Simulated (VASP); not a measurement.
Runs of VASP 6.6.1 on Cu. The structure is that of space group P6_3/mmc (No. 194), or close to it. The cells are those of the table. 

```tsv
cell	further INCAR settings	gap on the mesh (eV)	pressure (GPa)	largest force (eV/Å)
a = 2.458, b = 2.515, c = 4.113 Å, angles 90.0, 90.0, 119.3°, 2 atoms	ALGO = Fast; EDIFF = 1e-06; NBANDS = 18	none	5.3	0.06
a = 2.496, b = 2.525, c = 4.113 Å, angles 90.0, 90.0, 119.6°, 2 atoms	ALGO = Fast; EDIFF = 1e-06; NBANDS = 18	none	1.7	0.03
a = 2.420, b = 2.506, c = 4.113 Å, angles 90.0, 90.0, 118.9°, 2 atoms	ALGO = Fast; EDIFF = 1e-06; NBANDS = 18	none	(a)	0.09
a = 2.382, b = 2.497, c = 4.113 Å, angles 90.0, 90.0, 118.5°, 2 atoms	ALGO = Fast; EDIFF = 1e-07; NBANDS = 18	none	11.3	0.12
```

Alike in all rows: task single point; level PBEsol; potentials or basis VASP PAW PBE potentials, release 64 (Cu); no spin polarisation; k mesh 24 × 24 × 12; cutoff (eV) 520; smearing gaussian 0.15 eV.

Estimate the missing entries.

(a) 7.5.

Caveats: the PAW data sets were made with another functional, which shifts forces and pressure a little; the cell stands under pressure (at least some runs); the stress differs along the axes, from 4 to 13 GPa (at least some runs); the stress differs along the axes, from 7 to 19 GPa (at least some runs).

A gap of «none» marks levels without a gap at the run's occupations.

Timing: 4 timed runs behind this (PBEsol single point; inputs of 2 atoms) took 5.4 to 7.6 min of wall time each, on one MPI rank of Intel Xeon 6975P-C (Granite Rapids). Launch command: `mpirun -np 1 vasp_std > vasp.out`. The hosts were shared, so the times are rough.
